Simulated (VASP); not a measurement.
**ZnOs2: single point with PBE**

ZnOs2:

```
Zn Os
1.0
     4.36732    0.00000    0.00000
    -2.18366    3.78221    0.00000
     0.00000    0.00000    2.69460
Zn Os
1 2
Direct
  0.00000 0.00000 0.00000
  0.33333 0.66667 0.50000
  0.66667 0.33333 0.50000
```

| Property | Result |
| --- | --- |
| Program | VASP 6.6.1 |
| Task | single point |
| Functional | PBE |
| Potentials or basis | VASP PAW PBE potentials, release 64 (Zn, Os) |
| Cutoff | 520 eV |
| k mesh | 12 × 12 × 18 |
| Occupations | gaussian, width 0.1 eV |
| Spin | no spin polarisation |
| Dipole correction | no |
| Further INCAR settings | ALGO = Fast; EDIFF = 1e-06; NBANDS = 21 |

- Pressure: 0.1 GPa
- Band gap on the k mesh: zero (bands 14 and 15 overlap by 2.59 eV)

Stress tensor (GPa, compression positive):
```
-0.06  0.00  0.00
 0.00 -0.06  0.00
 0.00  0.00  0.28
```

Levels at points of the mesh, in eV from the Fermi level:
```
           k point  band 12  band 13  band 14  band 15  band 16  band 17
(0.00, 0.00, 0.00)    -2.76    -0.82    -0.82     1.46     1.46     2.83
(0.50, 0.00, 0.00)    -1.01    -0.77    -0.63     0.58     0.88     1.58
(0.00, 0.00, 0.50)    -1.94    -1.94    -1.57    -1.57     3.27     3.78
(0.50, 0.00, 0.50)    -2.16    -0.65     1.02     2.38     2.56     3.55
```

Run time: 73 s on 1 thread of Intel(R) Xeon(R) Platinum 8488C (Sapphire Rapids), on a shared host, peak memory 0.29 GiB.

Caveat: spin-orbit coupling is left out, which moves the levels of the heavy elements.
